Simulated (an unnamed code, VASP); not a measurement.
# Two plane-wave programs on AlGa3N4

Contents of POSCAR:

```
AlGa3N4
1.0
    0.0000000000     -4.4653444451      0.0000000000
    0.0000000000      0.0000000000     -4.4653444451
    8.9306888901     -1.8607090303     -1.8607090303
Al Ga N
2 6 8
Direct
   -0.3391312950     -0.3391312950      0.8138500000
   -0.1307812950     -0.1307812950      0.3138500000
    0.4733937050     -0.0266062950      0.0638500000
    0.2650437050     -0.2349562950      0.5638500000
   -0.0266062950      0.4733937050      0.0638500000
   -0.2349562950      0.2650437050      0.5638500000
    0.1608687050      0.1608687050      0.8138500000
    0.3692187050      0.3692187050      0.3138500000
    0.1648402576      0.6755423678      0.1915255275
   -0.0435097424      0.4671923678      0.6915255275
    0.6755423678      0.1648402576      0.1915255275
    0.4671923678     -0.0435097424      0.6915255275
   -0.1454549578     -0.1454549578      0.9361744725
    0.0628950422      0.0628950422      0.4361744725
    0.3652471524      0.3652471524      0.9361744725
    0.5735971524      0.5735971524      0.4361744725
```

File INCAR.step1:

```
SYSTEM = AlGa3N4
ALGO = Normal
EDIFF = 1E-4
ENCUT = 520
GGA = PE
ISMEAR = 0
LASPH = .TRUE.
LCHARG = .FALSE.
LREAL = Auto
LWAVE = .TRUE.
NBANDS = 76
NELM = 80
PREC = Accurate
SIGMA = 0.05
```

The input INCAR.step2:

```
SYSTEM = AlGa3N4
ALGO = Normal
EDIFF = 1E-7
ENCUT = 520
ISIF = 2
ISMEAR = 0
ISTART = 1
LASPH = .TRUE.
LCHARG = .FALSE.
LMIXTAU = .TRUE.
LREAL = Auto
LWAVE = .FALSE.
METAGGA = R2SCAN
NBANDS = 76
NELM = 80
PREC = Accurate
SIGMA = 0.05
```

File KPOINTS:

```
k-points
0
G
  5 5 3
  0 0 0
```

Input for the unnamed code:

```yaml
crystal:
  lattice:
    - [0.0, -4.4653444451, 0.0]
    - [0.0, 0.0, -4.4653444451]
    - [8.9306888901, -1.8607090303, -1.8607090303]
  atoms:
    - { symbol: Al, position: [-0.339131295, -0.339131295, 0.81385] }
    - { symbol: Al, position: [-0.130781295, -0.130781295, 0.31385] }
    - { symbol: Ga, position: [0.473393705, -0.026606295, 0.06385] }
    - { symbol: Ga, position: [0.265043705, -0.234956295, 0.56385] }
    - { symbol: Ga, position: [-0.026606295, 0.473393705, 0.06385] }
    - { symbol: Ga, position: [-0.234956295, 0.265043705, 0.56385] }
    - { symbol: Ga, position: [0.160868705, 0.160868705, 0.81385] }
    - { symbol: Ga, position: [0.369218705, 0.369218705, 0.31385] }
    - { symbol: "N", position: [0.1648402576, 0.6755423678, 0.1915255275] }
    - { symbol: "N", position: [-0.0435097424, 0.4671923678, 0.6915255275] }
    - { symbol: "N", position: [0.6755423678, 0.1648402576, 0.1915255275] }
    - { symbol: "N", position: [0.4671923678, -0.0435097424, 0.6915255275] }
    - { symbol: "N", position: [-0.1454549578, -0.1454549578, 0.9361744725] }
    - { symbol: "N", position: [0.0628950422, 0.0628950422, 0.4361744725] }
    - { symbol: "N", position: [0.3652471524, 0.3652471524, 0.9361744725] }
    - { symbol: "N", position: [0.5735971524, 0.5735971524, 0.4361744725] }
basis:
  ecutwfc: 500
kpoints:
  mp_grid: { grid: [5, 5, 3] }
hamiltonian:
  xc: r2scan
scf:
  occupations: { method: gaussian, width: 0.05 }
output:
  forces: true
  stress: true
  eigenvalues: true
```

Alike in both runs: task single point; functional r2SCAN; k mesh 5 × 5 × 3; occupations gaussian, width 0.05 eV; no spin polarisation.

```csv
,VASP,unnamed code
version,VASP 6.6.1,unnamed code
potentials or method,"VASP PAW PBE potentials, release 64 (Al, Ga_d, N)","scalar-relativistic, plane waves, PAW"
plane-wave cutoff (eV),520,500
valence electrons in the cell,124,124
```

The unnamed code gave:

```
gap on the k mesh at the Fermi level (eV)                     : 2.37
least direct gap on the mesh (eV)                             : 2.37
pressure (GPa)                                                : -0.9
traceless stress, the component that is largest in VASP (GPa) : -5.42
rms of the force components (eV/Å)                            : 0.550
```

What did VASP give for the same quantities?

gap on the k mesh at the Fermi level (eV): 2.37; least direct gap on the mesh (eV): 2.37; pressure (GPa): -0.2; traceless stress, the component that is largest in VASP (GPa): -5.40; rms of the force components (eV/Å): 0.546.

VASP's potentials were made for PBE, not for r2SCAN. Atom by atom the forces differ by 0.034 eV/Å (rms over components).

Run times:

- unnamed code: 32 s of wall time on 2 threads of an Intel Xeon Platinum 8259CL (Skylake/Cascade Lake), started by `dft run input.yaml --threads 2 --pin off --max-ram 5120MiB --backend cpu --events-out ev --progress --plain --runs-dir out`.

Each time is that of a single run on a host shared with other jobs, which can slow it. A run may also have computed things that aren't shown. The unnamed code was a development build. These times show the scale of the cost.
